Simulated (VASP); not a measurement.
Runs of VASP 6.6.1 on BH3. The structure is that of space group Pm-3m (No. 221), or close to it. The cells are those of the table. The cell was generated, and may not be a known phase.

```tsv
task	cell	k mesh	gap on the mesh (eV)	pressure (GPa)
single point	a = 2.474 Å, 4 atoms	18 × 18 × 18	none	-0.6
single point	a = 3.067 Å, 4 atoms	6 × 6 × 6	none	(a)
single point	a = 2.453 Å, 4 atoms	6 × 6 × 6	none	-0.8
relaxation of cell and atoms	relaxed from a = 2.453 Å, 4 atoms	18 × 18 × 18	none	0.0
```

Alike in all rows: level PBE; potentials or basis VASP PAW PBE potentials, release 64 (B, H); no spin polarisation; cutoff (eV) 500; smearing gaussian 0.1 eV.

Estimate the missing entries.

(a) -26.8.

Caveats: some runs use coarse meshes; the cell stands under tension (at least some runs); the nearest neighbours stand farther apart than a usual bond (at least some runs).

A gap of «none» marks levels without a gap at the run's occupations.

Wall-clock times with 4 atoms in the input: PBE single point (3 runs), 3.4 to 29 s each on one MPI rank of Intel Xeon (Emerald Rapids); PBE cell relaxation, 43 s on one MPI rank of Intel Xeon 8481C. The times give a sense of scale, and aren't a controlled comparison. The hosts were shared, so the times are rough.
